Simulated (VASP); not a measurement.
# Y3AlN4 (Pm) in VASP: single point with PBE

Aim: the single point of Y3AlN4 with PBE.

Program: VASP 6.6.1. These are calculated values, not measurements. Logs are shortened: lines on timing, memory, paths and dates and some standing lists are left out, and cuts for length are marked.

### Step 1. The cell of the first run

It takes space group Pm (No. 6, monoclinic). The conventional cell has a = 3.422 Å, b = 6.684 Å, c = 4.953 Å, α = 90.00°, β = 91.43°, γ = 90.00°. Within 3.1 Å of Y (site symmetry 1) lie 6 N at 2.35 to 2.62 Å and 1 Al at 3.00 Å. Y (site symmetry m) has 6 N at 2.37 to 2.54 Å within 3.1 Å. Al (site symmetry m) has 3 N at 1.89 to 1.90 Å within 2.5 Å. N (site symmetry m) has 6 Y at 2.37 to 2.54 Å within 3.1 Å. N (site symmetry 1) has 1 Al at 1.90 Å and 3 Y at 2.35 to 2.48 Å within 2.5 Å. N (site symmetry m) has 1 Al at 1.89 Å and 4 Y at 2.38 to 2.42 Å within 2.5 Å.

### Step 2. Single point, PBE

Contents of INCAR:

```
PREC     = Accurate       # precision mode
ENCUT    = 520            # plane-wave cutoff, eV
EDIFF    = 1E-7           # SCF threshold, eV
ISMEAR   = 0              # smearing method
SIGMA    = 0.02           # smearing width, eV
LREAL    = False          # projectors in reciprocal space
LASPH    = True           # aspherical terms in the spheres
NELM     = 60             # most SCF steps
ALGO     = Normal         # electronic algorithm
ISIF     = 2              # what is computed and relaxed
LWAVE    = False          # write WAVECAR
LCHARG   = True           # write CHGCAR
GGA      = PE             # functional
LELF     = True           # ELF
LVHAR    = True         
NBANDS   = 38             # bands
```

Contents of KPOINTS:

```
regular mesh
0
Gamma
  8 4 6
```

Contents of POSCAR:

```
Y3AlN4
1.0
    3.4223488072      0.0000000000     -0.0000109191
    0.0000000000      6.6837750314      0.0000000000
   -0.1239323774      0.0000000000      4.9516765791
Y Al N
3 1 4
Direct
    0.4967624848      0.7445607688      0.4864714914
    0.9641555837      0.0000000000      0.9901118977
    0.4967624848      0.2554392312      0.4864714914
    0.1734475169      0.5000000000      0.9372889022
    0.9785593165      0.0000000000      0.5035631092
    0.4409278918      0.2561450210      0.0132610040
    0.0084987982      0.5000000000      0.5695739889
    0.4409278918      0.7438549790      0.0132610040
```

Potentials or basis: VASP PAW PBE potentials, release 64 (Y_sv, Al, N).

On the command line:

```bash
> cat potpaw_PBE.64/Y_sv/POTCAR potpaw_PBE.64/Al/POTCAR potpaw_PBE.64/N/POTCAR > POTCAR
> mpirun -np 1 vasp_std > vasp.out
```

OUTCAR:

```text
PREC = Accurate
   ENCUT = 520
   EDIFF = 1E-7
   ISMEAR = 0
   LREAL = False
   LASPH = True
   NELM = 60
   ISIF = 2
   GGA = PE

 ion  position               nearest neighbor table
   1  0.497  0.745  0.486-   8 2.35   5 2.37   7 2.38   7 2.42   5 2.46   8 2.62   4 3.00   3 3.27
                             4 3.34   2 3.39   3 3.41   2 3.42   2 3.47   2 3.56   4 3.57
   2  0.964  0.000  0.990-   6 2.37   8 2.37   5 2.41   6 2.48   8 2.48   5 2.54   1 3.39   3 3.39
                             3 3.42   1 3.42   4 3.43   4 3.43   1 3.47   3 3.47   1 3.56   3 3.56
   3  0.497  0.255  0.486-   6 2.35   5 2.37   7 2.38   7 2.42   5 2.46   6 2.62   4 3.00   1 3.27
                             4 3.34   2 3.39   1 3.41   2 3.42   2 3.47   2 3.56   4 3.57
   4  0.173  0.500  0.937-   7 1.89   6 1.90   8 1.90   3 3.00   1 3.00   3 3.34   1 3.34   2 3.43
                             2 3.43   1 3.57   3 3.57
   5  0.979  0.000  0.504-   1 2.37   3 2.37   2 2.41   3 2.46   1 2.46   2 2.54
   6  0.441  0.256  0.013-   4 1.90   3 2.35   2 2.37   2 2.48   3 2.62
   7  0.008  0.500  0.570-   4 1.89   3 2.38   1 2.38   1 2.42   3 2.42
   8  0.441  0.744  0.013-   4 1.90   1 2.35   2 2.37   2 2.48   1 2.62

  LATTYP: Found a simple monoclinic cell.
 ALAT       =     3.4223488072
 B/A-ratio  =     1.9529789066
 C/A-ratio  =     1.4473180636
 COS(beta)  =    -0.0250237208

  Lattice vectors:

 A1 = (   3.4223488072,   0.0000000000,  -0.0000109191)
 A2 = (   0.0000000000,   6.6837750314,   0.0000000000)
 A3 = (  -0.1239323774,   0.0000000000,   4.9516765791)

Analysis of symmetry for initial positions (statically):
=====================================================================
 Subroutine PRICEL returns:
 Original cell was already a primitive cell.

 Routine SETGRP: Setting up the symmetry group for a
 simple monoclinic supercell.

 Subroutine GETGRP returns: Found  2 space group operations
 (whereof  2 operations were pure point group operations)
 out of a pool of  4 trial point group operations.

The static configuration has the point symmetry C_1h.

Analysis of symmetry for dynamics (positions and initial velocities):
=====================================================================
 Subroutine PRICEL returns:
 Original cell was already a primitive cell.

 Routine SETGRP: Setting up the symmetry group for a
 simple monoclinic supercell.

 Subroutine GETGRP returns: Found  2 space group operations
 (whereof  2 operations were pure point group operations)
 out of a pool of  4 trial point group operations.

The dynamic configuration has the point symmetry C_1h.

 Subroutine INISYM returns: Found  2 space group operations
 (whereof  2 operations are pure point group operations),
 and found     1 'primitive' translations

----------------------------------------------------------------------------------------

                                     Primitive cell

  volume of cell :     113.2657

  direct lattice vectors                    reciprocal lattice vectors
     3.422348807  0.000000000 -0.000010919     0.292197007  0.000000000  0.007313214
     0.000000000  6.683775031  0.000000000     0.000000000  0.149616047  0.000000000
    -0.123932377  0.000000000  4.951676579     0.000000644  0.000000000  0.201951816

  length of vectors
     3.422348807  6.683775031  4.953227249     0.292288512  0.149616047  0.201951816

  position of ions in fractional coordinates (direct lattice)
     0.496762485  0.744560769  0.486471491
     0.964155584  0.000000000  0.990111898
     0.496762485  0.255439231  0.486471491
     0.173447517  0.500000000  0.937288902
     0.978559316  0.000000000  0.503563109
     0.440927892  0.256145021  0.013261004
     0.008498798  0.500000000  0.569573989
     0.440927892  0.743854979  0.013261004

  ion indices of the primitive-cell ions
   primitive index   ion index
                 1           1
                 2           2
                 3           3
                 4           4
                 5           5
                 6           6
                 7           7
                 8           8

----------------------------------------------------------------------------------------

 KPOINTS: regular mesh

Automatic generation of k-mesh.
 Grid dimensions read from file:
 generate k-points for:    8    4    6

 Generating k-lattice:

  Cartesian coordinates                     Fractional coordinates (reciprocal lattice)
     0.036524626  0.000000000  0.000914152     0.125000000  0.000000000 -0.000000000
     0.000000000  0.037404012  0.000000000     0.000000000  0.250000000  0.000000000
     0.000000107  0.000000000  0.033658636     0.000000000  0.000000000  0.166666667

  Length of vectors
     0.036536064  0.037404012  0.033658636

  Shift w.r.t. Gamma in fractional coordinates (k-lattice)
     0.000000000  0.000000000  0.000000000

 Subroutine IBZKPT returns following result:
 ===========================================

 Found     78 irreducible k-points:

 Following reciprocal coordinates:
            Coordinates               Weight
  0.000000  0.000000  0.000000      1.000000
  0.125000  0.000000  0.000000      2.000000
  0.250000  0.000000  0.000000      2.000000
  0.375000  0.000000  0.000000      2.000000
  0.500000  0.000000  0.000000      1.000000
  0.000000  0.250000  0.000000      2.000000
[... 16 lines left out ...]
 -0.125000  0.000000  0.166667      2.000000
  0.000000  0.250000  0.166667      4.000000
 [... further k-points ...]
   k-points           NKPTS =     78   k-points in BZ     NKDIM =     78   number of bands    NBANDS=     38
   number of dos      NEDOS =    301   number of ions     NIONS =      8
   total plane-waves  NPLWV =  56000
   dimension x,y,z NGX =    28 NGY =   50 NGZ =   40
   dimension x,y,z NGXF=    56 NGYF=  100 NGZF=   80
   ions per type =               3   1   4
   NGX,Y,Z   is equivalent  to a cutoff of  13.60, 12.44, 13.43 a.u.
   NGXF,Y,Z  is equivalent  to a cutoff of  27.20, 24.87, 26.85 a.u.
 SYSTEM =  unknown system
   PREC   = accura    normal or accurate (medium, high low for compatibility)
   ISTART =      0    job   : 0-new  1-cont  2-samecut
   ICHARG =      2    charge: 1-file 2-atom 10-const
   ISPIN  =      1    spin polarized calculation?
   LNONCOLLINEAR =      F non collinear calculations
   LSORBIT =      F    spin-orbit coupling
   LASPH  =      T    aspherical Exc in radial PAW
   ENCUT  =  520.0 eV  38.22 Ry    6.18 a.u.   6.36 12.43  9.21*2*pi/ulx,y,z
   NELM   =     60;   NELMIN=  2; NELMDL= -5     # of ELM steps
   EDIFF  = 0.1E-06   stopping-criterion for ELM
   LREAL  =      F    real-space projection
   EDIFFG = 0.1E-05   stopping-criterion for IOM
   NSW    =      0    number of steps for IOM
   IBRION =     -1    ionic relax: 0-MD 1-quasi-New 2-CG
   NFREE  =      0    steps in history (QN), initial steepest desc. (CG)
   ISIF   =      2    stress and relaxation
   ISYM   =      2    0-nonsym 1-usesym 2-fastsym
   POTIM  = 0.5000    time-step for ionic-motion
   TEBEG  =    0.0;   TEEND  =   0.0 temperature during run
   PSTRESS=    0.0 pullay stress
   NELECT =      56.0000    total number of electrons
   NUPDOWN=      -1.0000    fix difference up-down
   EMIN   =  10.00;   EMAX   =-10.00  energy-range for DOS
   EFERMI =   0.00;   METHOD = LEGACY
   ISMEAR =     0;   SIGMA  =   0.02  broadening in eV -4-tet -1-fermi 0-gaus
   EFERMI_NEDOS =   21; number of points for ismear=-14 and -15
   IALGO  =     38    algorithm
   IMIX   =      4    mixing-type and parameters
     AMIX     =   0.40;   BMIX     =  1.00
     AMIX_MAG =   1.60;   BMIX_MAG =  1.00
  volume/ion in A,a.u.               =      14.16        95.54
  Fermi-wavevector in a.u.,A,eV,Ry     =   1.294508  2.446265 22.799975  1.675751
  Thomas-Fermi vector in A             =   2.426086
   LORBIT       =      0    0 simple, 1 ext, 2 COOP (PROOUT), +10 PAW based schemes
   GGA     = PE    functional components
   LHFCALC =     F    Hartree Fock is set to
   AEXX    =    0.0000 exact exchange contribution
   IVDW    =     0    specifies the selected vdW correction
   LEPSILON=     F    determine dielectric tensor
   LRPA    =     F    only Hartree local field effects (RPA)
 non-spin polarized calculation
 Gauss-broadening in eV      SIGMA  =   0.02
  energy-cutoff  :      520.00
  volume of cell :      113.27
 maximum number of plane-waves:      3076
 NGX is ok and might be reduce to    28

 number of electron      56.0000000 magnetization

 Free energy of the ion-electron system (eV)
  ---------------------------------------------------
  ext. energy  EPLUGINS =         0.00000000
  ---------------------------------------------------
  free energy    TOTEN  =       -67.82953692 eV

  energy without entropy =      -67.82953692  energy(sigma->0) =      -67.82953692

 E-fermi :   4.4092     XC(G=0): -10.9616

 val. band max:        4.2630470334   @ k =   0.0000   0.0000   0.0000
 cond. band min:       5.2275334305   @ k =   0.0000   0.0000   0.0000
 fundamental gap:      0.9644863971
 Fermi energy:         4.4091977274

 k-point     1 :       0.0000    0.0000    0.0000
  band No.  band energies     occupation
      1     -36.5666      2.00000
      2     -36.4015      2.00000
      3     -36.3615      2.00000
      4     -17.0939      2.00000
      5     -16.9503      2.00000
      6     -16.7748      2.00000
[... 30 lines left out ...]
     37      10.0261      0.00000
     38      10.1720      0.00000

 k-point     2 :       0.1250    0.0000    0.0000
  band No.  band energies     occupation
      1     -36.5575      2.00000
      2     -36.3975      2.00000
      3     -36.3553      2.00000
      4     -17.0694      2.00000
      5     -16.9195      2.00000
      6     -16.7575      2.00000
[... 30 lines left out ...]
     37      10.2524      0.00000
     38      10.7766      0.00000

 k-point     3 :       0.2500    0.0000    0.0000
  band No.  band energies     occupation
      1     -36.5350      2.00000
      2     -36.3883      2.00000
      3     -36.3404      2.00000
      4     -17.0341      2.00000
      5     -16.8373      2.00000
      6     -16.7362      2.00000
[... 30 lines left out ...]
     37      10.6623      0.00000
     38      10.8027      0.00000

 k-point     4 :       0.3750    0.0000    0.0000
  band No.  band energies     occupation
      1     -36.5117      2.00000
      2     -36.3798      2.00000
      3     -36.3253      2.00000
      4     -17.0877      2.00000
      5     -16.8954      2.00000
      6     -16.7844      2.00000
[... 30 lines left out ...]
     37      10.7260      0.00000
     38      11.0330      0.00000
[... 703 lines left out ...]
      4     -17.0435      2.00000
      5     -16.9337      2.00000
      6     -16.7595      2.00000
[... 30 lines left out ...]
     37      10.8452      0.00000
     38      10.9061      0.00000

 k-point    23 :      -0.1250    0.0000    0.1667
  band No.  band energies     occupation
      1     -36.5537      2.00000
      2     -36.4011      2.00000
      3     -36.3552      2.00000
      4     -17.1291      2.00000
      5     -16.8778      2.00000
      6     -16.8241      2.00000
[... 30 lines left out ...]
     37      10.5803      0.00000
     38      10.8587      0.00000

 k-point    24 :       0.0000    0.2500    0.1667
  band No.  band energies     occupation
      1     -36.5601      2.00000
      2     -36.4033      2.00000
      3     -36.3660      2.00000
      4     -17.0833      2.00000
      5     -16.8878      2.00000
      6     -16.8159      2.00000
[... 30 lines left out ...]
     37      10.1617      0.00000
     38      10.3805      0.00000

 [... further k-points ...]

------------------------ aborting loop because EDIFF is reached ----------------------------------------

  FORCE on cell =-STRESS in cart. coord.  units (eV):
  Direction    XX          YY          ZZ          XY          YZ          ZX
  --------------------------------------------------------------------------------------
  -------------------------------------------------------------------------------------
  Total       -0.1212735     -0.1089754     -0.0767403      0.0000000      0.0000000      0.0010510
  in kB       -1.7154507     -1.5414902     -1.0855154      0.0000000      0.0000000      0.0148668
  external PRESSURE =      -1.4474855 kB  Pullay stress =       0.0000000 kB

 VOLUME and BASIS-vectors are now :
 -----------------------------------------------------------------------------
  energy-cutoff  :      520.00
  volume of cell :      113.27
      direct lattice vectors                 reciprocal lattice vectors
     3.422348807  0.000000000 -0.000010919     0.292197007  0.000000000  0.007313214
     0.000000000  6.683775031  0.000000000     0.000000000  0.149616047  0.000000000
    -0.123932377  0.000000000  4.951676579     0.000000644  0.000000000  0.201951816

 POSITION                                       TOTAL-FORCE (eV/Angst)
 -----------------------------------------------------------------------------------
      1.63980      4.97648      2.40884        -0.000275     -0.000564     -0.004826
      3.17697      0.00000      4.90270         0.001182      0.000000     -0.001471
      1.63980      1.70730      2.40884        -0.000275      0.000564     -0.004826
      0.47744      3.34189      4.64115         0.008334      0.000000     -0.002658
      3.28656      0.00000      2.49347         0.000308      0.000000      0.002883
      1.50737      1.71202      0.06566        -0.003369     -0.003272      0.004228
     -0.04150      3.34189      2.82035        -0.002537      0.000000      0.002444
      1.50737      4.97176      0.06566        -0.003369      0.003272      0.004228
 -----------------------------------------------------------------------------------
    total drift:                               -0.000168      0.000000      0.000438

  FREE ENERGIE OF THE ION-ELECTRON SYSTEM (eV)
  ---------------------------------------------------
  free  energy   TOTEN  =       -67.8295369248 eV

  energy  without entropy=      -67.8295369248  energy(sigma->0) =      -67.82953692
```

It took 3.6 min on 1 thread of Intel Xeon 6975P-C (Granite Rapids), shared host; peak memory 0.43 GiB.

Results:

```
Free energy            : -67.8295 eV
Pressure               : -0.1 GPa
Largest force          : 0.009 eV/Å
Band gap on the k mesh : 0.96 eV
```

Forces in eV/Å, atoms in the order of the input:
```
Y    0.000 -0.001 -0.005
Y    0.001  0.000 -0.001
Y    0.000  0.001 -0.005
Al   0.008  0.000 -0.003
N    0.000  0.000  0.003
N   -0.003 -0.003  0.004
N   -0.003  0.000  0.002
N   -0.003  0.003  0.004
```

Levels at points of the mesh, in eV from the valence-band top:
```tsv
k point	band 25	band 26	band 27	band 28	band 29	band 30	band 31	band 32
(0.00, 0.00, 0.00)	-0.66	-0.25	-0.12	0.00	0.96	2.05	3.70	3.83
(0.50, 0.00, 0.00)	-0.99	-0.98	-0.72	-0.29	1.40	1.88	3.15	4.67
(0.00, 0.50, 0.00)	-1.18	-0.75	-0.39	-0.08	2.66	2.76	3.30	3.45
(0.50, 0.50, 0.00)	-1.19	-0.72	-0.64	-0.55	1.88	2.11	3.05	3.94
(0.00, 0.00, 0.50)	-0.91	-0.76	-0.26	-0.16	1.42	2.80	3.51	4.96
(0.50, 0.00, 0.50)	-1.61	-1.50	-1.06	-0.93	3.83	4.13	4.31	4.79
(0.00, 0.50, 0.50)	-1.39	-1.29	-0.89	-0.27	3.18	3.23	3.57	3.95
(0.50, 0.50, 0.50)	-1.63	-1.36	-1.19	-0.66	3.86	4.33	4.48	4.50
```
